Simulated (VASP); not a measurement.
# Al5Co3Ni2 in VASP: a series of runs, part 2 of 2

VASP 6.6.1. The steps go on from the part before.

### 5 Relaxation of cell and atoms, PBE, collinear spin, ferromagnetic start

This run uses another cell than the first one, of 12.96 Å³/atom.

INCAR reads:

```
SYSTEM = Al5Co3Ni2
PREC = Accurate
ENCUT = 600
EDIFF = 1E-6
ISMEAR = 0
SIGMA = 0.1
LREAL = .FALSE.
LASPH = .TRUE.
NELM = 150
ALGO = Fast
ISIF = 3
LWAVE = .FALSE.
LCHARG = .FALSE.
ISPIN = 2
MAGMOM = 0 0 0 0 0 3 3 3 2 2
LORBIT = 11
LMAXMIX = 4
GGA = PE
IBRION = 2
NSW = 90
EDIFFG = -0.04
```

KPOINTS reads:

```
regular mesh
0
G
  6 6 2
  0 0 0
```

POSCAR reads:

```
Al5Co3Ni2
1.0
    2.9593448800      0.0000000000      0.0000000000
    0.0000000000      2.9593448800      0.0000000000
    0.0000000000      0.0000000000     14.7967243900
Al Co Ni
5 3 2
Direct
    0.5000000000      0.5000000000      0.0000000000
    0.5000000000      0.5000000000      0.2000000000
    0.5000000000      0.5000000000      0.4000000000
    0.5000000000      0.5000000000      0.6000000000
    0.5000000000      0.5000000000      0.8000000000
    0.0000000000      0.0000000000      0.3000000000
    0.0000000000      0.0000000000      0.5000000000
    0.0000000000      0.0000000000      0.7000000000
    0.0000000000      0.0000000000      0.9000000000
    0.0000000000      0.0000000000      0.1000000000
```

Potentials or basis: VASP PAW PBE potentials, release 64 (Al, Co, Ni).

Launch:

```console
cat potpaw_PBE.64/Al/POTCAR potpaw_PBE.64/Co/POTCAR potpaw_PBE.64/Ni/POTCAR > POTCAR
mpirun -np 1 vasp_std > vasp.out
```

OUTCAR:

```text
SYSTEM = Al5Co3Ni2
   PREC = Accurate
   ENCUT = 600
   EDIFF = 1E-6
   ISMEAR = 0
   LREAL = .FALSE.
   LASPH = .TRUE.
   NELM = 150
   ISIF = 3
   ISPIN = 2
   LORBIT = 11
   GGA = PE
   IBRION = 2
   NSW = 90
   EDIFFG = -0.04

 ion  position               nearest neighbor table
   1  0.500  0.500  0.000-   9 2.56  10 2.56   9 2.56  10 2.56   9 2.56  10 2.56   9 2.56  10 2.56
                             2 2.96   5 2.96
   2  0.500  0.500  0.200-   6 2.56   6 2.56   6 2.56   6 2.56  10 2.56  10 2.56  10 2.56  10 2.56
                             3 2.96   1 2.96
   3  0.500  0.500  0.400-   6 2.56   7 2.56   6 2.56   7 2.56   6 2.56   7 2.56   6 2.56   7 2.56
                             2 2.96   4 2.96
[... 4175 lines left out ...]
  Total        0.0722662      0.0722662      0.0742787      0.0000000      0.0000000      0.0000000
  in kB        0.9807492      0.9807492      1.0080614      0.0000000      0.0000000      0.0000000
  external PRESSURE =       0.9898532 kB  Pullay stress =       0.0000000 kB
[... 25 lines left out ...]
  FREE ENERGIE OF THE ION-ELECTRON SYSTEM (eV)
  ---------------------------------------------------
  free  energy   TOTEN  =       -56.9813349496 eV

  energy  without entropy=      -56.9536238727  energy(sigma->0) =      -56.96747941

 reached required accuracy - stopping structural energy minimisation

 total charge

# of ion       s       p       d       tot
------------------------------------------
    1        0.382   0.408   0.000   0.790
    2        0.390   0.419   0.000   0.808
    3        0.394   0.426   0.000   0.821
    4        0.394   0.426   0.000   0.821
    5        0.390   0.419   0.000   0.808
    6        0.432   0.502   7.508   8.442
    7        0.432   0.503   7.508   8.443
    8        0.432   0.502   7.508   8.442
    9        0.473   0.507   8.466   9.446
   10        0.473   0.507   8.466   9.446
--------------------------------------------------
tot          4.192   4.619  39.456  48.267

 magnetization (x)

# of ion       s       p       d       tot
------------------------------------------
    1        0.000   0.000   0.000   0.000
    2        0.000   0.000   0.000   0.000
    3        0.000   0.000   0.000   0.000
    4        0.000   0.000   0.000   0.000
    5        0.000   0.000   0.000   0.000
    6       -0.000   0.000  -0.011  -0.010
    7        0.000  -0.000   0.003   0.003
    8       -0.000   0.000  -0.011  -0.010
    9       -0.000  -0.000  -0.000  -0.000
   10       -0.000  -0.000  -0.000  -0.000
--------------------------------------------------
tot         -0.000   0.001  -0.019  -0.018
```

OSZICAR:

```text
N       E                     dE             d eps       ncg     rms          rms(c)
DAV:   1     0.416933585325E+03    0.41693E+03   -0.27902E+04  3520   0.172E+03
DAV:   2    -0.286411822865E+02   -0.44557E+03   -0.42517E+03  3520   0.358E+02
[... 188 lines left out ...]
RMM:   2    -0.569867429519E+02   -0.49622E-02   -0.14094E-02  3520   0.964E-01    0.895E-01
RMM:   3    -0.569822922830E+02    0.44507E-02   -0.64018E-03  3520   0.671E-01    0.342E-01
RMM:   4    -0.569814400337E+02    0.85225E-03   -0.17497E-03  3520   0.368E-01    0.126E-01
RMM:   5    -0.569813828752E+02    0.57158E-04   -0.28590E-04  3624   0.118E-01    0.732E-02
RMM:   6    -0.569813376542E+02    0.45221E-04   -0.85133E-05  3579   0.690E-02    0.222E-02
RMM:   7    -0.569813350379E+02    0.26163E-05   -0.30226E-05  3507   0.325E-02    0.926E-03
RMM:   8    -0.569813349496E+02    0.88288E-07   -0.73824E-06  3217   0.204E-02
  13 F= -.56981335E+02 E0= -.56967479E+02  d E =-.823961E-03  mag=    -0.0165
```

CONTCAR:

```text
Al5Co3Ni2
   1.00000000000000
     2.8423546523190097    0.0000000000000000   -0.0000000000000000
    -0.0000000000000000    2.8423546523190097    0.0000000000000000
    -0.0000000000000000   -0.0000000000000000   14.6127348736005676
  Al              Co              Ni
     5     3     2
Direct
     0.5000000000000000    0.5000000000000000    0.0000000000000000
     0.5000000000000000    0.5000000000000000    0.2045965728493660
     0.5000000000000000    0.5000000000000000    0.4016459121533877
     0.5000000000000000    0.5000000000000000    0.5983540878466125
     0.5000000000000000    0.5000000000000000    0.7954034271506342
     0.0000000000000000    0.0000000000000000    0.3030667158818839
     0.0000000000000000    0.0000000000000000    0.5000000000000000
     0.0000000000000000    0.0000000000000000    0.6969332841181161
     0.0000000000000000    0.0000000000000000    0.8969265808877571
     0.0000000000000000    0.0000000000000000    0.1030734191122429

  0.00000000E+00  0.00000000E+00  0.00000000E+00
  0.00000000E+00  0.00000000E+00  0.00000000E+00
  0.00000000E+00  0.00000000E+00  0.00000000E+00
  0.00000000E+00  0.00000000E+00  0.00000000E+00
  0.00000000E+00  0.00000000E+00  0.00000000E+00
  0.00000000E+00  0.00000000E+00  0.00000000E+00
  0.00000000E+00  0.00000000E+00  0.00000000E+00
  0.00000000E+00  0.00000000E+00  0.00000000E+00
  0.00000000E+00  0.00000000E+00  0.00000000E+00
  0.00000000E+00  0.00000000E+00  0.00000000E+00
```

Wall time 78 min (1 thread of Oxide Virtual Turin-like, shared host); peak memory 0.44 GiB.

Results:

```yaml
Free_energy: -56.9813 eV
Relaxed_volume: 11.81 Å³/atom
Relaxed_cell: a = 2.842 Å, b = 2.842 Å, c = 14.613 Å, α = 90.00°, β = 90.00°, γ = 90.00°
Space_group_after_relaxing_to_0.1_Å: P4/mmm (No. 123)
Energy_gained_by_relaxing: 53.5 meV/atom
Ionic_steps: 13
Pressure_after_relaxing: 0.1 GPa
Largest_force_after_relaxing: 0.034 eV/Å
Band_gap_on_the_k_mesh: zero (filled and empty bands overlap)
Net_moment: -0.02 μB per cell
Valence_electrons_inside_the_program's_atomic_spheres: Al 0.79, 0.81, 0.82 (each value once); Co 8.44; Ni 9.45
```

Forces on the atoms (eV/Å):
```
Al   0.000  0.000  0.000
Al   0.000  0.000  0.034
Al   0.000  0.000 -0.027
Al   0.000  0.000  0.027
Al   0.000  0.000 -0.034
Co   0.000  0.000  0.004
Co   0.000  0.000  0.000
Co   0.000  0.000 -0.004
Ni   0.000  0.000  0.003
Ni   0.000  0.000 -0.003
```

The path:
| step | energy change (eV) | largest force (eV/Å) | pressure (GPa) | volume (Å³) |
| --- | --- | --- | --- | --- |
| 1 | 0.0000 | 0.3913 | -12.66 | 129.59 |
| 2 | -0.2728 | 0.1428 | 11.37 | 111.32 |
| 3 | -0.4982 | 0.1984 | -0.13 | 118.14 |
| 4 | -0.4982 | 0.1957 | 0.27 | 117.91 |
| 5 | -0.5108 | 0.1447 | 0.37 | 117.87 |
| 6 | -0.5234 | 0.1057 | 0.49 | 117.76 |
| 7 | -0.5241 | 0.1190 | 0.53 | 117.72 |
| 8 | -0.5280 | 0.0781 | -0.76 | 118.63 |
| 9 | -0.5280 | 0.0814 | -0.71 | 118.56 |
| 10 | -0.5316 | 0.0614 | -0.47 | 118.40 |
| 11 | -0.5337 | 0.1018 | -0.01 | 118.08 |
| 12 | -0.5339 | 0.0807 | -0.05 | 118.14 |
| 13 | -0.5347 | 0.0340 | 0.10 | 118.06 |

Final structure:
```yaml
crystal:
  lattice:
    - [2.84235, 0.00000, 0.00000]
    - [0.00000, 2.84235, 0.00000]
    - [0.00000, 0.00000, 14.61273]
  atoms:
    - { symbol: Al, position: [0.50000, 0.50000, 0.00000] }
    - { symbol: Al, position: [0.50000, 0.50000, 0.20460] }
    - { symbol: Al, position: [0.50000, 0.50000, 0.40165] }
    - { symbol: Al, position: [0.50000, 0.50000, 0.59835] }
    - { symbol: Al, position: [0.50000, 0.50000, 0.79540] }
    - { symbol: Co, position: [0.00000, 0.00000, 0.30307] }
    - { symbol: Co, position: [0.00000, 0.00000, 0.50000] }
    - { symbol: Co, position: [0.00000, 0.00000, 0.69693] }
    - { symbol: Ni, position: [0.00000, 0.00000, 0.89693] }
    - { symbol: Ni, position: [0.00000, 0.00000, 0.10307] }
```

Caveat: the moments typed at the start vanished in this run.
